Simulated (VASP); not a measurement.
A run of VASP 6.6.1:

File INCAR:

```
PREC = Accurate ; ENCUT = 520
EDIFF = 1E-6 ; ISMEAR = -1
SIGMA = 0.08 ; LREAL = F
LASPH = T ; NELM = 80
ALGO = Normal ; ISIF = 2
LWAVE = F ; LCHARG = F
GGA = PE ; NBANDS = 10
```

KPOINTS

```
Automatic mesh
0
Gamma
  12 12 12
```

The input POSCAR:

```
Re
1.0
    2.5542176793      0.0000000000      0.0000000000
    0.0000000000      2.5542176793      0.0000000000
    0.0000000000      0.0000000000      2.5542176793
Re
1
Direct
    0.0000000000      0.0000000000      0.0000000000
```

Potentials or basis: VASP PAW PBE potentials, release 64 (Re).

The run is started by

```console
$ cat potpaw_PBE.64/Re/POTCAR > POTCAR
$ mpirun -np 1 vasp_std > vasp.out
```

Hardware: 1 thread of Intel(R) Xeon(R) Platinum 8488C (Sapphire Rapids) (shared host).

Task: How long does it take, and how much memory?

Result: Wall time 6.9 s on 1 thread of Intel(R) Xeon(R) Platinum 8488C (Sapphire Rapids), on a shared host, peak memory 0.13 GiB. Counts: scf iterations 11, k points 84.
